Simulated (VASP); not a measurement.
# ZrB (Fm-3m) in VASP: notebook

Runs on ZrB. Level: PBE. Tasks: single point.

Everything below comes from runs of VASP 6.6.1. Logs are shortened: lines on timing, memory, paths and dates and some standing lists are left out, and cuts for length are marked.

**1. The cell of the first run**

The structure is cubic, space group Fm-3m (No. 225). The conventional cell has a = 4.905 Å, b = 4.905 Å, c = 4.905 Å, α = 90.00°, β = 90.00°, γ = 90.00°. Within 3.2 Å of Zr (site symmetry m-3m) lie 6 B at 2.45 Å. B (site symmetry m-3m) has 6 Zr at 2.45 Å within 3.2 Å.

**2. Single point, PBE**

Input file INCAR:

```
PREC = Accurate
ENCUT = 500
EDIFF = 1E-6
ISMEAR = -1
SIGMA = 0.1
LREAL = F
LASPH = T
NELM = 120
ALGO = Normal
ISIF = 2
LWAVE = F
LCHARG = F
GGA = PE
NBANDS = 14
GGA_COMPAT = F
```

Input file KPOINTS:

```
regular mesh
0
Gamma
  9 9 9
```

Input file POSCAR:

```
ZrB
1.0
    0.0000000000      2.4524304437      2.4524304437
    2.4524304437      0.0000000000      2.4524304437
    2.4524304437      2.4524304437      0.0000000000
Zr B
1 1
Direct
    0.0000000000      0.0000000000      0.0000000000
    0.5000000000      0.5000000000      0.5000000000
```

Potentials or basis: VASP PAW PBE potentials, release 64 (Zr_sv, B).

Launch:

```sh
cat potpaw_PBE.64/Zr_sv/POTCAR potpaw_PBE.64/B/POTCAR > POTCAR
mpirun -np 1 vasp_std > vasp.out
```

OUTCAR:

```text
PREC = Accurate
   ENCUT = 500
   EDIFF = 1E-6
   ISMEAR = -1
   LREAL = F
   LASPH = T
   NELM = 120
   ISIF = 2
   GGA = PE

 ion  position               nearest neighbor table
   1  0.000  0.000  0.000-   2 2.45   2 2.45   2 2.45   2 2.45   2 2.45   2 2.45
   2  0.500  0.500  0.500-   1 2.45   1 2.45   1 2.45   1 2.45   1 2.45   1 2.45

  LATTYP: Found a face centered cubic cell.
 ALAT       =     4.9048608874

  Lattice vectors:

 A1 = (   0.0000000000,   2.4524304437,   2.4524304437)
 A2 = (   2.4524304437,   0.0000000000,   2.4524304437)
 A3 = (   2.4524304437,   2.4524304437,   0.0000000000)

Analysis of symmetry for initial positions (statically):
=====================================================================
 Subroutine PRICEL returns:
 Original cell was already a primitive cell.

 Routine SETGRP: Setting up the symmetry group for a
 face centered cubic supercell.

 Subroutine GETGRP returns: Found 48 space group operations
 (whereof 48 operations were pure point group operations)
 out of a pool of 48 trial point group operations.

The static configuration has the point symmetry O_h .

Analysis of symmetry for dynamics (positions and initial velocities):
=====================================================================
 Subroutine PRICEL returns:
 Original cell was already a primitive cell.

 Routine SETGRP: Setting up the symmetry group for a
 face centered cubic supercell.

 Subroutine GETGRP returns: Found 48 space group operations
 (whereof 48 operations were pure point group operations)
 out of a pool of 48 trial point group operations.

The dynamic configuration has the point symmetry O_h .

 Subroutine INISYM returns: Found 48 space group operations
 (whereof 48 operations are pure point group operations),
 and found     1 'primitive' translations

----------------------------------------------------------------------------------------

                                     Primitive cell

  volume of cell :      29.4999

  direct lattice vectors                    reciprocal lattice vectors
     0.000000000  2.452430444  2.452430444    -0.203879381  0.203879381  0.203879381
     2.452430444  0.000000000  2.452430444     0.203879381 -0.203879381  0.203879381
     2.452430444  2.452430444  0.000000000     0.203879381  0.203879381 -0.203879381

  length of vectors
     3.468260394  3.468260394  3.468260394     0.353129446  0.353129446  0.353129446

  position of ions in fractional coordinates (direct lattice)
     0.000000000  0.000000000  0.000000000
     0.500000000  0.500000000  0.500000000

  ion indices of the primitive-cell ions
   primitive index   ion index
                 1           1
                 2           2

----------------------------------------------------------------------------------------

 KPOINTS: regular mesh

Automatic generation of k-mesh.
 Grid dimensions read from file:
 generate k-points for:    9    9    9

 Generating k-lattice:

  Cartesian coordinates                     Fractional coordinates (reciprocal lattice)
    -0.022653265  0.022653265  0.022653265     0.111111111  0.000000000  0.000000000
     0.022653265 -0.022653265  0.022653265     0.000000000  0.111111111  0.000000000
     0.022653265  0.022653265 -0.022653265     0.000000000  0.000000000  0.111111111

  Length of vectors
     0.039236605  0.039236605  0.039236605

  Shift w.r.t. Gamma in fractional coordinates (k-lattice)
     0.000000000  0.000000000  0.000000000

 Subroutine IBZKPT returns following result:
 ===========================================

 Found     35 irreducible k-points:

 Following reciprocal coordinates:
            Coordinates               Weight
  0.000000  0.000000  0.000000      1.000000
  0.111111  0.000000  0.000000      8.000000
  0.222222  0.000000  0.000000      8.000000
  0.333333  0.000000  0.000000      8.000000
  0.444444  0.000000  0.000000      8.000000
  0.111111  0.111111  0.000000      6.000000
[... 16 lines left out ...]
 -0.333333  0.333333  0.000000     12.000000
  0.444444  0.444444  0.000000      6.000000
 [... further k-points ...]
   k-points           NKPTS =     35   k-points in BZ     NKDIM =     35   number of bands    NBANDS=     14
   number of dos      NEDOS =    301   number of ions     NIONS =      2
   total plane-waves  NPLWV =  21952
   dimension x,y,z NGX =    28 NGY =   28 NGZ =   28
   dimension x,y,z NGXF=    56 NGYF=   56 NGZF=   56
   ions per type =               1   1
   NGX,Y,Z   is equivalent  to a cutoff of  13.42, 13.42, 13.42 a.u.
   NGXF,Y,Z  is equivalent  to a cutoff of  26.84, 26.84, 26.84 a.u.
 SYSTEM =  unknown system
   PREC   = accura    normal or accurate (medium, high low for compatibility)
   ISTART =      0    job   : 0-new  1-cont  2-samecut
   ICHARG =      2    charge: 1-file 2-atom 10-const
   ISPIN  =      1    spin polarized calculation?
   LNONCOLLINEAR =      F non collinear calculations
   LSORBIT =      F    spin-orbit coupling
   LASPH  =      T    aspherical Exc in radial PAW
   ENCUT  =  500.0 eV  36.75 Ry    6.06 a.u.   6.32  6.32  6.32*2*pi/ulx,y,z
   NELM   =    120;   NELMIN=  2; NELMDL= -5     # of ELM steps
   EDIFF  = 0.1E-05   stopping-criterion for ELM
   LREAL  =      F    real-space projection
   EDIFFG = 0.1E-04   stopping-criterion for IOM
   NSW    =      0    number of steps for IOM
   IBRION =     -1    ionic relax: 0-MD 1-quasi-New 2-CG
   NFREE  =      0    steps in history (QN), initial steepest desc. (CG)
   ISIF   =      2    stress and relaxation
   ISYM   =      2    0-nonsym 1-usesym 2-fastsym
   POTIM  = 0.5000    time-step for ionic-motion
   TEBEG  =    0.0;   TEEND  =   0.0 temperature during run
   PSTRESS=    0.0 pullay stress
   NELECT =      15.0000    total number of electrons
   NUPDOWN=      -1.0000    fix difference up-down
   EMIN   =  10.00;   EMAX   =-10.00  energy-range for DOS
   EFERMI =   0.00;   METHOD = LEGACY
   ISMEAR =    -1;   SIGMA  =   0.10  broadening in eV -4-tet -1-fermi 0-gaus
   EFERMI_NEDOS =   21; number of points for ismear=-14 and -15
   IALGO  =     38    algorithm
   IMIX   =      4    mixing-type and parameters
     AMIX     =   0.40;   BMIX     =  1.00
     AMIX_MAG =   1.60;   BMIX_MAG =  1.00
  volume/ion in A,a.u.               =      14.75        99.54
  Fermi-wavevector in a.u.,A,eV,Ry     =   1.306668  2.469244 23.230329  1.707381
  Thomas-Fermi vector in A             =   2.437454
   LORBIT       =      0    0 simple, 1 ext, 2 COOP (PROOUT), +10 PAW based schemes
   GGA     = PE    functional components
   LHFCALC =     F    Hartree Fock is set to
   AEXX    =    0.0000 exact exchange contribution
   IVDW    =     0    specifies the selected vdW correction
   LEPSILON=     F    determine dielectric tensor
   LRPA    =     F    only Hartree local field effects (RPA)
 non-spin polarized calculation
  energy-cutoff  :      500.00
  volume of cell :       29.50
 maximum number of plane-waves:       759
 NGX is ok and might be reduce to    28
   NGX = 13   NGY = 13   NGZ = 13

 number of electron      15.0000000 magnetization

 Free energy of the ion-electron system (eV)
  ---------------------------------------------------
  ext. energy  EPLUGINS =         0.00000000
  ---------------------------------------------------
  free energy    TOTEN  =       -16.02460388 eV

  energy without entropy =      -15.98676086  energy(sigma->0) =      -16.00568237

 E-fermi :   7.4555     XC(G=0): -11.4733

 val. band max:        7.3850187257   @ k =   0.3333   0.1111   0.0000
 cond. band min:       7.5103578707   @ k =   0.4444   0.2222   0.0000
 fundamental gap:      0.1253391450
 Fermi energy:         7.4554713926

 k-point     1 :       0.0000    0.0000    0.0000
  band No.  band energies     occupation
      1     -40.0400      2.00000
      2     -17.8657      2.00000
      3     -17.8657      2.00000
      4     -17.8657      2.00000
      5      -0.5915      2.00000
      6       9.1911      0.00000
      7       9.1911      0.00000
      8       9.1911      0.00000
      9      10.5829      0.00000
     10      10.5829      0.00000
     11      10.8696      0.00000
     12      10.8696      0.00000
     13      10.8696      0.00000
     14      18.1321      0.00000

 k-point     2 :       0.1111    0.0000    0.0000
  band No.  band energies     occupation
      1     -40.0333      2.00000
      2     -17.9316      2.00000
      3     -17.8725      2.00000
      4     -17.8725      2.00000
      5      -0.3195      2.00000
      6       8.3845      0.00018
      7       8.8056      0.00000
      8       8.8056      0.00000
      9       9.7424      0.00000
     10       9.7424      0.00000
     11      11.1936      0.00000
     12      12.6393      0.00000
     13      12.6393      0.00000
     14      18.7424      0.00000

 k-point     3 :       0.2222    0.0000    0.0000
  band No.  band energies     occupation
      1     -40.0163      2.00000
      2     -18.0946      2.00000
      3     -17.8893      2.00000
      4     -17.8893      2.00000
      5       0.4374      2.00000
      6       6.9560      1.98654
      7       7.6404      0.27195
      8       7.6404      0.27195
      9      10.3237      0.00000
     10      10.3237      0.00000
     11      11.5998      0.00000
     12      14.7632      0.00000
     13      14.7632      0.00000
     14      18.9722      0.00000

 k-point     4 :       0.3333    0.0000    0.0000
  band No.  band energies     occupation
      1     -39.9969      2.00000
      2     -18.2740      2.00000
      3     -17.9084      2.00000
      4     -17.9084      2.00000
      5       1.5282      2.00000
      6       5.5062      2.00000
      7       6.7836      1.99759
      8       6.7836      1.99759
      9      11.2828      0.00000
     10      11.2828      0.00000
     11      12.1906      0.00000
     12      16.8480      0.00000
     13      16.8480      0.00000
     14      17.4252      0.00000

 k-point     5 :       0.4444    0.0000    0.0000
  band No.  band energies     occupation
      1     -39.9842      2.00000
      2     -18.3879      2.00000
      3     -17.9208      2.00000
      4     -17.9208      2.00000
      5       2.7703      2.00000
      6       4.1476      2.00000
      7       6.3456      1.99997
      8       6.3456      1.99997
      9      12.1185      0.00000
     10      12.1185      0.00000
     11      13.1763      0.00000
[... 276 lines left out ...]
 k-point    22 :      -0.4444    0.3333    0.0000
  band No.  band energies     occupation
      1     -39.9659      2.00000
      2     -18.2901      2.00000
      3     -18.1307      2.00000
      4     -18.0133      2.00000
      5       1.8996      2.00000
      6       5.8353      2.00000
      7       6.4915      1.99987
      8       7.7908      0.06755
      9      10.0097      0.00000
     10      12.6645      0.00000
     11      13.3672      0.00000
     12      14.6899      0.00000
     13      16.0324      0.00000
     14      19.5236      0.00000

 k-point    23 :      -0.3333    0.3333    0.0000
  band No.  band energies     occupation
      1     -39.9679      2.00000
      2     -18.2236      2.00000
      3     -18.2110      2.00000
      4     -17.9801      2.00000
      5       2.3359      2.00000
      6       5.2025      2.00000
      7       6.3965      1.99995
      8       7.1079      1.94000
      9      11.0359      0.00000
     10      12.0495      0.00000
     11      13.5720      0.00000
     12      15.1158      0.00000
     13      16.5918      0.00000
     14      19.4983      0.00000

 k-point    24 :       0.4444    0.4444    0.0000
  band No.  band energies     occupation
      1     -39.9654      2.00000
      2     -18.3364      2.00000
      3     -18.0491      2.00000
      4     -18.0491      2.00000
      5       1.3643      2.00000
      6       6.4690      1.99990
      7       6.7322      1.99856
      8       9.4040      0.00000
      9       9.4040      0.00000
     10      11.9418      0.00000
     11      13.2527      0.00000
     12      13.2527      0.00000
     13      16.3758      0.00000
     14      18.2833      0.00000

 [... further k-points ...]

------------------------ aborting loop because EDIFF is reached ----------------------------------------

  FORCE on cell =-STRESS in cart. coord.  units (eV):
  Direction    XX          YY          ZZ          XY          YZ          ZX
  --------------------------------------------------------------------------------------
  -------------------------------------------------------------------------------------
  Total        0.0223235      0.0223235      0.0223235      0.0000000     -0.0000000      0.0000000
  in kB        1.2124211      1.2124211      1.2124211      0.0000000     -0.0000000      0.0000000
  external PRESSURE =       1.2124211 kB  Pullay stress =       0.0000000 kB

 VOLUME and BASIS-vectors are now :
 -----------------------------------------------------------------------------
  energy-cutoff  :      500.00
  volume of cell :       29.50
      direct lattice vectors                 reciprocal lattice vectors
     0.000000000  2.452430444  2.452430444    -0.203879381  0.203879381  0.203879381
     2.452430444  0.000000000  2.452430444     0.203879381 -0.203879381  0.203879381
     2.452430444  2.452430444  0.000000000     0.203879381  0.203879381 -0.203879381

 POSITION                                       TOTAL-FORCE (eV/Angst)
 -----------------------------------------------------------------------------------
      0.00000      0.00000      0.00000        -0.000000     -0.000000     -0.000000
      2.45243      2.45243      2.45243         0.000000      0.000000      0.000000
 -----------------------------------------------------------------------------------
    total drift:                               -0.000000      0.000000      0.000000

  FREE ENERGIE OF THE ION-ELECTRON SYSTEM (eV)
  ---------------------------------------------------
  free  energy   TOTEN  =       -16.0246038848 eV

  energy  without entropy=      -15.9867608622  energy(sigma->0) =      -16.00568237
```

Wall time 14 s (1 thread of Intel Xeon Platinum 8488C (Sapphire Rapids), shared host); peak memory 0.16 GiB.

What came out:

```
Free energy : -16.0246 eV
Pressure    : 0.1 GPa
```

**3. Single point, PBE**

This run uses another cell than the first one, of 14.90 Å³/atom, 1.010 times its volume.

Input file INCAR:

```
SYSTEM = ZrB
PREC = Accurate
ENCUT = 500
EDIFF = 1E-6
ISMEAR = -1
SIGMA = 0.1
LREAL = .FALSE.
LASPH = .TRUE.
NELM = 120
ALGO = Normal
ISIF = 2
LWAVE = .FALSE.
LCHARG = .FALSE.
GGA = PE
NBANDS = 14
GGA_COMPAT = .FALSE.
```

Input file KPOINTS:

```
regular mesh
0
G
  9 9 9
  0 0 0
```

Input file POSCAR:

```
ZrB
1.0
    0.0000000000      2.4605781130      2.4605781130
    2.4605781130      0.0000000000      2.4605781130
    2.4605781130      2.4605781130      0.0000000000
Zr B
1 1
Direct
    0.0000000000      0.0000000000      0.0000000000
    0.5000000000      0.5000000000      0.5000000000
```

Potentials or basis: VASP PAW PBE potentials, release 64 (Zr_sv, B).

Launch:

```sh
cat potpaw_PBE.64/Zr_sv/POTCAR potpaw_PBE.64/B/POTCAR > POTCAR
mpirun -np 1 vasp_std > vasp.out
```

OUTCAR:

```text
SYSTEM = ZrB
   PREC = Accurate
   ENCUT = 500
   EDIFF = 1E-6
   ISMEAR = -1
   LREAL = .FALSE.
   LASPH = .TRUE.
   NELM = 120
   ISIF = 2
   GGA = PE

 ion  position               nearest neighbor table
   1  0.000  0.000  0.000-   2 2.46   2 2.46   2 2.46   2 2.46   2 2.46   2 2.46
   2  0.500  0.500  0.500-   1 2.46   1 2.46   1 2.46   1 2.46   1 2.46   1 2.46

  LATTYP: Found a face centered cubic cell.
 ALAT       =     4.9211562260

  Lattice vectors:

[... 585 lines left out ...]
      8       9.2864      0.00000
      9       9.2864      0.00000
     10      11.7962      0.00000
     11      13.0894      0.00000
     12      13.0894      0.00000
     13      16.1621      0.00000
     14      18.0479      0.00000

 [... further k-points ...]
[... 5 lines left out ...]
  --------------------------------------------------------------------------------------
  -------------------------------------------------------------------------------------
  Total       -0.2683050     -0.2683050     -0.2683050     -0.0000000     -0.0000000      0.0000000
  in kB      -14.4277274    -14.4277274    -14.4277274     -0.0000000     -0.0000000      0.0000000
  external PRESSURE =     -14.4277274 kB  Pullay stress =       0.0000000 kB

 VOLUME and BASIS-vectors are now :
 -----------------------------------------------------------------------------
  energy-cutoff  :      500.00
  volume of cell :       29.79
      direct lattice vectors                 reciprocal lattice vectors
     0.000000000  2.460578113  2.460578113    -0.203204278  0.203204278  0.203204278
     2.460578113  0.000000000  2.460578113     0.203204278 -0.203204278  0.203204278
     2.460578113  2.460578113  0.000000000     0.203204278  0.203204278 -0.203204278

 POSITION                                       TOTAL-FORCE (eV/Angst)
 -----------------------------------------------------------------------------------
      0.00000      0.00000      0.00000         0.000000     -0.000000      0.000000
      2.46058      2.46058      2.46058         0.000000      0.000000     -0.000000
 -----------------------------------------------------------------------------------
    total drift:                               -0.000000      0.000000      0.000000

  FREE ENERGIE OF THE ION-ELECTRON SYSTEM (eV)
  ---------------------------------------------------
  free  energy   TOTEN  =       -16.0235055827 eV

  energy  without entropy=      -15.9852473451  energy(sigma->0) =      -16.00437646
```

OSZICAR:

```text
N       E                     dE             d eps       ncg     rms          rms(c)
DAV:   1     0.933712780416E+02    0.93371E+02   -0.74271E+03   980   0.977E+02
DAV:   2    -0.140669614399E+02   -0.10744E+03   -0.10134E+03  1268   0.277E+02
DAV:   3    -0.178563667852E+02   -0.37894E+01   -0.37592E+01  1476   0.442E+01
DAV:   4    -0.179283683713E+02   -0.72002E-01   -0.71969E-01  1198   0.560E+00
DAV:   5    -0.179297283383E+02   -0.13600E-02   -0.13599E-02  1426   0.587E-01    0.165E+01
DAV:   6    -0.160253626242E+02    0.19044E+01   -0.29042E+00  1136   0.145E+01    0.551E+00
DAV:   7    -0.160234547418E+02    0.19079E-02   -0.25677E-01  1372   0.346E+00    0.265E+00
DAV:   8    -0.160239409608E+02   -0.48622E-03   -0.32832E-02  1234   0.150E+00    0.304E-01
DAV:   9    -0.160233902232E+02    0.55074E-03   -0.27147E-03  1198   0.308E-01    0.147E-01
DAV:  10    -0.160235114840E+02   -0.12126E-03   -0.42852E-04  1112   0.229E-01    0.312E-02
DAV:  11    -0.160235069965E+02    0.44875E-05   -0.20104E-05  1304   0.384E-02    0.436E-03
DAV:  12    -0.160235055719E+02    0.14247E-05   -0.14477E-06   838   0.130E-02    0.347E-03
DAV:  13    -0.160235055827E+02   -0.10785E-07   -0.12418E-07   598   0.375E-03
   1 F= -.16023506E+02 E0= -.16004376E+02  d E =-.382582E-01
```

It took 13 s on 1 thread of Intel Xeon Platinum 8488C (Sapphire Rapids), shared host; peak memory 0.16 GiB.

What came out:

| Property | Result |
| --- | --- |
| Free energy | -16.0235 eV |
| Pressure | -1.4 GPa |
